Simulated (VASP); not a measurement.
# CuSi16Ni16 (a cell with a defect) in VASP: a series of runs

The runs below take CuSi16Ni16 (a cell with a defect) through single point, relaxation of the atoms, with PBE.

All numbers are computed with VASP 6.6.1; they aren't measurements. Logs are shortened: lines on timing, memory, paths and dates and some standing lists are left out, and cuts for length are marked.

## Step 1: The cell of the first run

The cell holds a defect, 33 atoms: a = 8.324 Å, b = 8.324 Å, c = 8.324 Å, α = 103.76°, β = 131.83°, γ = 95.47°.

## Step 2: Single point, PBE

INCAR

```
SYSTEM = CuSi16Ni16
  PREC = Accurate
  ENCUT = 520
  EDIFF = 1E-7
  ISMEAR = 1
  SIGMA = 0.1
  LREAL = Auto
  LASPH = .True.
  NELM = 60
  ALGO = Normal
  ISIF = 2
  LWAVE = .False.
  LCHARG = .False.
  GGA = PE
  NBANDS = 140
```

KPOINTS

```
regular mesh
0
Gamma
  2 2 2
  0 0 0
```

POSCAR

```
CuSi16Ni16
1.0
   -5.1384089300      3.3970617500      5.5985038700
    5.1384089300     -3.3970617500      5.5985038700
    5.1384089300      3.3970617500     -5.5985038700
Si Ni Cu
16 16 1
Direct
    0.1662810300      0.1992361600      0.7850068900
    0.1868584500      0.6927617200      0.2579135300
    0.6732503000      0.2087138000      0.2875370300
    0.6608958000      0.7036676700      0.7948482400
    0.3293862600      0.2890197900      0.2052281900
    0.3427028500      0.7848345500      0.7598108600
    0.8358040800      0.2890297800      0.7116551800
    0.7770327100      0.7848351400      0.1942059000
    0.3474554900      0.1463557400      0.5509451700
    0.3307371700      0.6185986900      0.0399363200
    0.8317606800      0.1187487000      0.0390100100
    0.8267714800      0.6080296400      0.5332791000
    0.1612850500      0.3774555900      0.4500979500
    0.1649130700      0.8779756700      0.9678871900
    0.6794033400      0.3774828800      0.9681952100
    0.6621648000      0.8780276300      0.4651520200
    0.4745020600      0.1014038500      0.8846174900
    0.4741269100      0.5903872900      0.3873900300
    0.9688283200      0.1014044400      0.3789134500
    0.9550267900      0.5903871800      0.8682721700
    0.0350840600      0.3999490500      0.1169114300
    0.0148127200      0.8912571100      0.6285341300
    0.5377163000      0.4022247100      0.6165188300
    0.5243422600      0.9099572400      0.1376354600
    0.0344831900      0.4104422400      0.6327745000
    0.0235092000      0.9102585300      0.1202439900
    0.5297100000      0.4104315900      0.1279973400
    0.5419881400      0.9102208000      0.6387762300
    0.4687000900      0.0918620100      0.3752061600
    0.4572776700      0.5607313100      0.8554881100
    0.9665157500      0.0862667100      0.8717538800
    0.9624688200      0.5804244000      0.3699710900
    0.1614496300      0.8814294900      0.4719058500
```

Potentials or basis: VASP PAW PBE potentials, release 64 (Si, Ni, Cu).

Command:

```console
$ cat potpaw_PBE.64/Si/POTCAR potpaw_PBE.64/Ni/POTCAR potpaw_PBE.64/Cu/POTCAR > POTCAR
$ mpirun -np 1 vasp_std > vasp.out
```

OUTCAR:

```text
SYSTEM = CuSi16Ni16
   PREC = Accurate
   ENCUT = 520
   EDIFF = 1E-7
   ISMEAR = 1
   LREAL = Auto
   LASPH = .True.
   NELM = 60
   ISIF = 2
   GGA = PE

 ion  position               nearest neighbor table
   1  0.166  0.199  0.785-  22 2.34  27 2.34  25 2.34  31 2.41  17 2.41  19 2.41   5 2.62   7 2.62
                             9 3.15
   2  0.187  0.693  0.258-  33 2.22  21 2.23  18 2.23  20 2.23  28 2.41  26 2.41  10 2.76  32 2.76
                            14 3.08  16 3.08
   3  0.673  0.209  0.288-  24 2.27  25 2.31  27 2.31  19 2.38  17 2.38  29 2.46   7 2.66   5 2.66
                            12 3.06  11 3.11
   4  0.661  0.704  0.795-  23 2.29  26 2.30  28 2.30  30 2.36  20 2.44  18 2.44   6 2.64   8 2.64
[... 45 lines left out ...]
  27  0.530  0.410  0.128-   3 2.31   1 2.34  15 2.35   5 2.37  12 2.38  10 2.41  30 2.60  17 2.64
                            32 2.65  18 2.65
  28  0.542  0.910  0.639-  16 2.23   4 2.30  11 2.38   2 2.41  33 2.42   9 2.59  31 2.63  17 2.68
                             6 2.69  18 2.70  29 2.73
  29  0.469  0.092  0.375-   9 2.26   7 2.31   5 2.31  16 2.43  14 2.43   3 2.46  24 2.52  23 2.60
                            26 2.73  28 2.73
  30  0.457  0.561  0.855-   6 2.25   8 2.25  15 2.35  13 2.35   4 2.36  10 2.37  25 2.60  27 2.60
                            23 2.62  24 3.00
  31  0.967  0.086  0.872-  11 2.29   7 2.30   5 2.30   1 2.41  16 2.41  14 2.41  22 2.56  26 2.63
                            28 2.63  21 2.63
  32  0.962  0.580  0.370-  12 2.26  15 2.37  13 2.37  33 2.46   8 2.47   6 2.47  27 2.65  25 2.65
                            22 2.72  21 2.72   2 2.76
  33  0.161  0.881  0.472-   2 2.22   8 2.23   6 2.23   9 2.23  22 2.30  26 2.42  28 2.42  32 2.46
                            19 2.47  17 2.47

  LATTYP: Found a body centered orthorhombic cell.
 ALAT       =     6.7941235000
 B/A-ratio  =     1.5126039231
 C/A-ratio  =     1.6480430095

  Lattice vectors:

 A1 = (   5.1384089300,   3.3970617500,   5.5985038700)
 A2 = (  -5.1384089300,  -3.3970617500,   5.5985038700)
 A3 = (   5.1384089300,  -3.3970617500,  -5.5985038700)

Analysis of symmetry for initial positions (statically):
=====================================================================
 Subroutine PRICEL returns:
 Original cell was already a primitive cell.

 Routine SETGRP: Setting up the symmetry group for a
 body centered orthorhombic supercell.

 Subroutine GETGRP returns: Found  1 space group operations
 (whereof  1 operations were pure point group operations)
 out of a pool of  8 trial point group operations.

The static configuration has the point symmetry C_1 .

Analysis of symmetry for dynamics (positions and initial velocities):
=====================================================================
 Subroutine PRICEL returns:
 Original cell was already a primitive cell.

 Routine SETGRP: Setting up the symmetry group for a
 body centered orthorhombic supercell.

 Subroutine GETGRP returns: Found  1 space group operations
 (whereof  1 operations were pure point group operations)
 out of a pool of  8 trial point group operations.

The dynamic configuration has the point symmetry C_1 .

 Subroutine INISYM returns: Found  1 space group operations
 (whereof  1 operations are pure point group operations),
 and found     1 'primitive' translations

----------------------------------------------------------------------------------------

                                     Primitive cell

  volume of cell :     390.8986

  direct lattice vectors                    reciprocal lattice vectors
    -5.138408930  3.397061750  5.598503870     0.000000000  0.147186020  0.089309575
     5.138408930 -3.397061750  5.598503870     0.097306385  0.000000000  0.089309575
     5.138408930  3.397061750 -5.598503870     0.097306385  0.147186020  0.000000000

  length of vectors
     8.323852500  8.323852500  8.323852500     0.172162495  0.132078510  0.176443354

  position of ions in fractional coordinates (direct lattice)
     0.166281030  0.199236160  0.785006890
     0.186858450  0.692761720  0.257913530
     0.673250300  0.208713800  0.287537030
     0.660895800  0.703667670  0.794848240
     0.329386260  0.289019790  0.205228190
     0.342702850  0.784834550  0.759810860
[... 25 lines left out ...]
     0.962468820  0.580424400  0.369971090
     0.161449630  0.881429490  0.471905850

  ion indices of the primitive-cell ions
   primitive index   ion index
                 1           1
                 2           2
                 3           3
                 4           4
                 5           5
                 6           6
[... 25 lines left out ...]
                32          32
                33          33

----------------------------------------------------------------------------------------

 KPOINTS: regular mesh

Automatic generation of k-mesh.
 Grid dimensions read from file:
 generate k-points for:    2    2    2

[... 36 lines left out ...]
 SYSTEM =  CuSi16Ni16
   PREC   = accura    normal or accurate (medium, high low for compatibility)
   ISTART =      0    job   : 0-new  1-cont  2-samecut
   ICHARG =      2    charge: 1-file 2-atom 10-const
   ISPIN  =      1    spin polarized calculation?
   LNONCOLLINEAR =      F non collinear calculations
   LSORBIT =      F    spin-orbit coupling
   LASPH  =      T    aspherical Exc in radial PAW
   ENCUT  =  520.0 eV  38.22 Ry    6.18 a.u.  15.48 15.48 15.48*2*pi/ulx,y,z
   NELM   =     60;   NELMIN=  2; NELMDL= -5     # of ELM steps
   EDIFF  = 0.1E-06   stopping-criterion for ELM
   LREAL  =      T    real-space projection
   EDIFFG = 0.1E-05   stopping-criterion for IOM
   NSW    =      0    number of steps for IOM
   IBRION =     -1    ionic relax: 0-MD 1-quasi-New 2-CG
   NFREE  =      0    steps in history (QN), initial steepest desc. (CG)
   ISIF   =      2    stress and relaxation
   ISYM   =      2    0-nonsym 1-usesym 2-fastsym
   POTIM  = 0.5000    time-step for ionic-motion
   TEBEG  =    0.0;   TEEND  =   0.0 temperature during run
   PSTRESS=    0.0 pullay stress
   NELECT =     235.0000    total number of electrons
   NUPDOWN=      -1.0000    fix difference up-down
   EMIN   =  10.00;   EMAX   =-10.00  energy-range for DOS
   EFERMI =   0.00;   METHOD = LEGACY
   ISMEAR =     1;   SIGMA  =   0.10  broadening in eV -4-tet -1-fermi 0-gaus
   EFERMI_NEDOS =   21; number of points for ismear=-14 and -15
   IALGO  =     38    algorithm
   IMIX   =      4    mixing-type and parameters
     AMIX     =   0.40;   BMIX     =  1.00
     AMIX_MAG =   1.60;   BMIX_MAG =  1.00
  volume/ion in A,a.u.               =      11.85        79.94
  Fermi-wavevector in a.u.,A,eV,Ry     =   1.381686  2.611008 25.974295  1.909057
  Thomas-Fermi vector in A             =   2.506447
   LORBIT       =      0    0 simple, 1 ext, 2 COOP (PROOUT), +10 PAW based schemes
   GGA     = PE    functional components
   LHFCALC =     F    Hartree Fock is set to
   AEXX    =    0.0000 exact exchange contribution
   IVDW    =     0    specifies the selected vdW correction
   LEPSILON=     F    determine dielectric tensor
   LRPA    =     F    only Hartree local field effects (RPA)
 non-spin polarized calculation
 Methfessel and Paxton  Order N= 1 SIGMA  =   0.10
  energy-cutoff  :      520.00
  volume of cell :      390.90
 maximum number of plane-waves:     10543
 NGX is ok and might be reduce to    64
   NGX = 31   NGY = 31   NGZ = 31

 number of electron     235.0000015 magnetization

 Free energy of the ion-electron system (eV)
  ---------------------------------------------------
  ext. energy  EPLUGINS =         0.00000000
  ---------------------------------------------------
  free energy    TOTEN  =      -191.86313292 eV

  energy without entropy =     -191.86443565  energy(sigma->0) =     -191.86356717

 E-fermi :  10.6362     XC(G=0): -12.3337

 val. band max:       10.6280001561   @ k =   0.0000   0.5000   0.0000
 cond. band min:      10.6614403539   @ k =   0.5000   0.0000   0.5000
 fundamental gap:      0.0334401977
 Fermi energy:        10.6362292168

 k-point     1 :       0.0000    0.0000    0.0000
  band No.  band energies     occupation
      1      -2.4833      2.00000
      2      -0.7885      2.00000
      3      -0.4055      2.00000
      4       0.4452      2.00000
      5       0.8231      2.00000
      6       0.9848      2.00000
[... 1045 lines left out ...]
    128      13.0593      0.00000
    129      13.1653      0.00000
 [bands above 129 left out]

------------------------ aborting loop because EDIFF is reached ----------------------------------------

  FORCE on cell =-STRESS in cart. coord.  units (eV):
  Direction    XX          YY          ZZ          XY          YZ          ZX
  --------------------------------------------------------------------------------------
  -------------------------------------------------------------------------------------
  Total       20.6975562     13.4608359     12.7475736     -0.0004186      0.0008276     -1.4415545
  in kB       84.8331463     55.1719754     52.2485244     -0.0017158      0.0033920     -5.9085044
  external PRESSURE =      64.0845487 kB  Pullay stress =       0.0000000 kB

 VOLUME and BASIS-vectors are now :
 -----------------------------------------------------------------------------
  energy-cutoff  :      520.00
  volume of cell :      390.90
      direct lattice vectors                 reciprocal lattice vectors
    -5.138408930  3.397061750  5.598503870     0.000000000  0.147186020  0.089309575
     5.138408930 -3.397061750  5.598503870     0.097306385  0.000000000  0.089309575
     5.138408930  3.397061750 -5.598503870     0.097306385  0.147186020  0.000000000

 POSITION                                       TOTAL-FORCE (eV/Angst)
 -----------------------------------------------------------------------------------
      4.20302      2.55477     -2.34851         0.125833     -0.001500     -0.083772
      3.92480     -0.84244      3.48063         0.354558      0.001264     -0.207322
     -0.90950      2.55484      3.32790         0.266756     -0.001035     -0.113899
      4.30403      2.55485      3.18955        -0.404970     -0.000822      0.124967
      0.84713      0.83430      2.31318         0.141999      0.134152      0.028058
      6.17607      1.07918      2.05872        -0.290201     -0.390782      0.209030
[... 25 lines left out ...]
     -0.06204      2.55464      6.56661         0.163665      0.000845      0.112742
      6.12440     -0.84272      3.19660        -0.201748      0.003193      0.238764
 -----------------------------------------------------------------------------------
    total drift:                                0.008799      0.000248     -0.000900

  FREE ENERGIE OF THE ION-ELECTRON SYSTEM (eV)
  ---------------------------------------------------
  free  energy   TOTEN  =      -191.8631329242 eV

  energy  without entropy=     -191.8644356499  energy(sigma->0) =     -191.86356717
```

Wall time 19 min (1 thread of Intel Xeon 6975P-C (Granite Rapids), shared host); peak memory 0.73 GiB.

What came out:

| Quantity | Value |
| --- | --- |
| Free energy | -191.8631 eV |
| Pressure | 6.4 GPa |
| Largest force | 0.582 eV/Å |
| Band gap on the k mesh | zero (an odd number of electrons rules out a gap without spin polarisation) |

Forces in eV/Å, atoms in the order of the input:
```
Si   0.126 -0.002 -0.084
Si   0.355  0.001 -0.207
Si   0.267 -0.001 -0.114
Si  -0.405 -0.001  0.125
Si   0.142  0.134  0.028
Si  -0.290 -0.391  0.209
Si   0.143 -0.134  0.028
Si  -0.291  0.389  0.205
Si  -0.503  0.000  0.072
Si  -0.495  0.001 -0.233
Si  -0.503  0.000  0.212
Si  -0.206 -0.002  0.068
Si   0.475  0.011  0.056
Si   0.358 -0.103 -0.259
Si   0.473 -0.011  0.054
Si   0.356  0.103 -0.260
Ni   0.069  0.084 -0.454
Ni  -0.079  0.139  0.117
Ni   0.072 -0.085 -0.456
Ni  -0.079 -0.138  0.115
Ni   0.038 -0.001 -0.212
Ni   0.092 -0.001  0.486
Ni   0.154  0.000 -0.138
Ni  -0.088  0.000  0.576
Ni  -0.221  0.158 -0.016
Ni   0.099  0.006 -0.097
Ni  -0.221 -0.158 -0.016
Ni   0.098 -0.005 -0.095
Ni  -0.071 -0.001  0.063
Ni   0.267  0.000 -0.139
Ni  -0.092  0.001  0.013
Ni   0.164  0.001  0.113
Cu  -0.202  0.003  0.239
```

Stress tensor (GPa, compression positive):
```
 8.48  0.00 -0.59
 0.00  5.52  0.00
-0.59  0.00  5.22
```

Caveat: the k points lie up to 0.54 Å⁻¹ apart, too coarse for converged energies and pressures of a metal; an odd number of electrons without spin polarisation forces a metal; a magnetic or distorted state may lie lower.

## Step 3: Relaxation of the atoms, PBE

INCAR

```
  PREC = Accurate
  ENCUT = 520
  EDIFF = 1E-6
  ISMEAR = 1
  SIGMA = 0.1
  LREAL = Auto
  LASPH = True
  NELM = 100
  ALGO = Normal
  ISIF = 2
  LWAVE = False
  LCHARG = False
  GGA = PE
  IBRION = 2
  NSW = 90
  EDIFFG = -0.02
```

KPOINTS

```
regular mesh
0
Gamma
  1 1 1
```

POSCAR

```
CuSi16Ni16
1.0
   -5.1384089300      3.3970617500      5.5985038700
    5.1384089300     -3.3970617500      5.5985038700
    5.1384089300      3.3970617500     -5.5985038700
Si Ni Cu
16 16 1
Direct
    0.1709819800      0.2089114500      0.7951535500
    0.1679189600      0.7033717900      0.2854528200
    0.6645958600      0.2089818500      0.2886941900
    0.6679189600      0.7033717900      0.7854528200
    0.3339817800      0.2988458600      0.2155062100
    0.3320810400      0.7966282100      0.7145471800
    0.8270558900      0.2890648100      0.7128897300
    0.8320810400      0.7966282100      0.2145471800
    0.3320810400      0.1175338600      0.5354528200
    0.3355151000      0.6200400900      0.0323309500
    0.8210194700      0.1205250200      0.0322206300
    0.8384513500      0.6200716300      0.5352792200
    0.1679189600      0.3824661400      0.4645471800
    0.1696702900      0.8791717400      0.9604291300
    0.6685878400      0.3791944300      0.9613091800
    0.6736879000      0.8900496100      0.4670761100
    0.4692867000      0.0984900700      0.8792033700
    0.4692867000      0.5984900700      0.3792033700
    0.9627566300      0.0958218400      0.3839630700
    0.9760162100      0.5878045500      0.8624283900
    0.0307133000      0.4015099300      0.1207966300
    0.0307133000      0.9015099300      0.6207966300
    0.5314738100      0.3964520500      0.6213997500
    0.5454369800      0.9075900100      0.1319570300
    0.0317390700      0.4060736000      0.6252602600
    0.0307133000      0.9099166600      0.1292033700
    0.5338471600      0.4116838100      0.1284732100
    0.5307133000      0.9099166600      0.6292033700
    0.4659088900      0.0876100700      0.3675670600
    0.4692867000      0.5900833400      0.8707966300
    0.9707269900      0.0875021400      0.8724477400
    0.9692867000      0.5900833400      0.3707966300
    0.1709990000      0.8937240000      0.4727250000
```

Potentials or basis: VASP PAW PBE potentials, release 64 (Si, Ni, Cu).

Command:

```console
$ cat potpaw_PBE.64/Si/POTCAR potpaw_PBE.64/Ni/POTCAR potpaw_PBE.64/Cu/POTCAR > POTCAR
$ mpirun -np 1 vasp_gam > vasp.out
```

It took 48 min on 1 thread of AMD EPYC 7R43 (Zen 3), shared host; peak memory 0.6 GiB.

Results (log left out):

| Quantity | Value |
| --- | --- |
| Free energy | -191.5655 eV |
| Energy gained by relaxing | 124.7 meV/atom |
| Ionic steps | 22 |
| Pressure after relaxing | 5.5 GPa |
| Largest force after relaxing | 0.019 eV/Å |
| Band gap on the k mesh | zero (an odd number of electrons rules out a gap without spin polarisation) |

Forces on the atoms (eV/Å):
```
Si   0.010 -0.002 -0.004
Si   0.001 -0.001 -0.012
Si   0.000  0.000  0.008
Si   0.011 -0.003  0.004
Si  -0.001  0.000  0.002
Si  -0.005  0.009  0.001
Si   0.002  0.003  0.000
Si   0.003 -0.009 -0.003
Si  -0.002  0.000  0.019
Si  -0.014  0.001  0.009
Si   0.001 -0.007  0.001
Si  -0.001 -0.001 -0.009
Si  -0.009 -0.005 -0.003
Si   0.002  0.007 -0.002
Si  -0.016  0.005 -0.002
Si   0.008 -0.008 -0.001
Ni  -0.003  0.008  0.000
Ni  -0.003 -0.001  0.006
Ni   0.002 -0.001 -0.004
Ni   0.003  0.006  0.007
Ni  -0.008 -0.002  0.002
Ni  -0.005  0.004 -0.002
Ni   0.000 -0.001 -0.015
Ni   0.007 -0.002  0.012
Ni  -0.004 -0.006 -0.004
Ni  -0.008  0.012 -0.003
Ni   0.002  0.007 -0.002
Ni  -0.005 -0.005  0.001
Ni   0.019  0.001  0.001
Ni   0.002 -0.003  0.001
Ni   0.001 -0.005  0.005
Ni   0.009 -0.004 -0.001
Cu   0.003  0.002 -0.014
```

Stress tensor (GPa, compression positive):
```
 5.99  0.00 -0.60
 0.00 -1.88 -0.01
-0.60 -0.01 12.30
```

Step by step:
| step | energy change (eV) | largest force (eV/Å) | pressure (GPa) |
| --- | --- | --- | --- |
| 1 | 0.0000 | 7.3498 | 9.65 |
| 2 | -2.4839 | 3.6320 | 7.29 |
| 3 | -3.1643 | 1.8049 | 6.45 |
| 4 | -3.7333 | 0.6678 | 5.78 |
| 5 | -3.7809 | 0.8114 | 5.75 |
| 6 | -3.9061 | 0.3615 | 5.51 |
| 7 | -3.9179 | 0.4669 | 5.51 |
| 8 | -4.0009 | 0.3361 | 5.39 |
| 9 | -4.0193 | 0.3803 | 5.38 |
| 10 | -4.0695 | 0.2241 | 5.37 |
| 11 | -4.0734 | 0.2300 | 5.33 |
| 12 | -4.0960 | 0.1381 | 5.37 |
| 13 | -4.0978 | 0.1927 | 5.45 |
| 14 | -4.1100 | 0.0764 | 5.43 |
| 15 | -4.1102 | 0.0967 | 5.47 |
| 16 | -4.1133 | 0.0783 | 5.44 |
| 17 | -4.1133 | 0.0802 | 5.48 |
| 18 | -4.1147 | 0.0498 | 5.49 |
| 19 | -4.1147 | 0.0573 | 5.49 |
| 20 | -4.1153 | 0.0388 | 5.48 |
| 21 | -4.1153 | 0.0477 | 5.49 |
| 22 | -4.1157 | 0.0191 | 5.47 |

Final structure:
```xyz
33
Lattice="-5.1384 3.3971 5.5985 5.1384 -3.3971 5.5985 5.1384 3.3971 -5.5985" Properties=species:S:1:pos:R:3 pbc="T T T"
Si    4.1983    2.5499   -2.3117
Si    3.9223   -0.8474    3.5212
Si   -0.9125    2.5501    3.3588
Si    4.3042    2.5500    3.2260
Si    0.8448    0.8304    2.3482
Si    6.1780    1.0698    2.0970
Si    0.8444    4.2694    2.3485
Si    1.0370    0.6322    7.6979
Si    1.7987    2.5501   -0.2793
Si    1.6865   -0.8472    5.1173
Si   -3.4620    2.5500    5.1430
Si    1.6106    2.5497    5.0828
Si    3.4253    0.7944    0.5375
Si    8.6342    0.8592    0.4546
Si    3.4263    4.3056    0.5375
Si    3.4954    0.8438    6.0516
Ni    2.6301    4.2681   -1.6889
Ni    2.5877    0.9192    3.8247
Ni   -2.5089    4.2280    3.9100
Ni    2.5873    4.1803    3.8251
Ni    2.4747   -0.8471    1.8169
Ni    7.7282   -0.8478    1.5893
Ni    2.4708    2.5502    1.8506
Ni    2.6809   -0.8461    7.2881
Ni    5.1819    0.8682   -1.0154
Ni    5.1765   -2.6109    4.5921
Ni    0.0432    0.8346    4.5826
Ni    5.1766    0.9161    4.5916
Ni   -0.0154    2.5499    1.0731
Ni    4.9362    2.5498    0.9473
Ni   -0.0460    5.9473    1.0500
Ni   -0.0656    2.5504    6.6078
Cu    6.1248   -0.8471    3.2406
```

Levels at points of the mesh, in eV from the Fermi level:
```
           k point  band 114  band 115  band 116  band 117  band 118  band 119  band 120  band 121
(0.00, 0.00, 0.00)     -1.19     -0.90     -0.27     -0.16      0.00      0.20      0.21      0.40
```

Caveat: the k points lie up to 1.08 Å⁻¹ apart, too coarse for converged energies and pressures of a metal; an odd number of electrons without spin polarisation forces a metal; a magnetic or distorted state may lie lower.

The gap in the log of VASP goes by the Fermi energy; the results here count the filled bands.